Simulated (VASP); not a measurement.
A run of VASP 6.6.1:

Contents of INCAR:

```
PREC     = Accurate       # precision mode
ENCUT    = 820            # plane-wave cutoff, eV
EDIFF    = 1E-6           # SCF threshold, eV
ISMEAR   = -1             # smearing method
SIGMA    = 0.05           # smearing width, eV
LREAL    = F              # projectors in reciprocal space
LASPH    = T              # aspherical terms in the spheres
NELM     = 200            # most SCF steps
ALGO     = Normal         # electronic algorithm
ISIF     = 2              # what is computed and relaxed
LWAVE    = F              # write WAVECAR
LCHARG   = F              # write CHGCAR
LMAXMIX  = 4              # l up to which the mixer works
LDAU     = T              # DFT+U
LDAUTYPE = 2            
LDAUL    = 2 -1           # shell
LDAUU    = 8 0            # U, eV
LDAUJ    = 0 0          
LDAUPRINT= 1            
GGA      = PS             # functional
NBANDS   = 33             # bands
GGA_COMPAT= F
```

KPOINTS

```
Automatic mesh
0
Gamma
  10 10 5
```

Contents of POSCAR:

```
CuO
1.0
    2.3418500000     -1.7113000000      0.0000000000
    2.3418500000      1.7113000000      0.0000000000
   -0.8500274268      0.0000000000      5.0578693947
Cu O
2 2
Direct
    0.5000000000      0.0000000000      0.5000000000
    0.0000000000      0.5000000000      0.0000000000
    0.4184000000      0.5816000000      0.7500000000
    0.5816000000      0.4184000000      0.2500000000
```

Potentials or basis: VASP PAW PBE potentials, release 64 (Cu_sv_GW, O).

Run with:

```bash
$ cat potpaw_PBE.64/Cu_sv_GW/POTCAR potpaw_PBE.64/O/POTCAR > POTCAR
$ mpirun -np 1 vasp_std > vasp.out
```

Hardware: 1 thread of Intel(R) Xeon(R) 6975P-C (Granite Rapids), with other jobs on the host.

Q: Estimate the wall time of this run.

A: Wall time 3 min on 1 thread of Intel(R) Xeon(R) 6975P-C (Granite Rapids) (shared host), peak memory 0.46 GiB. Counts: scf iterations 14, k points 141.
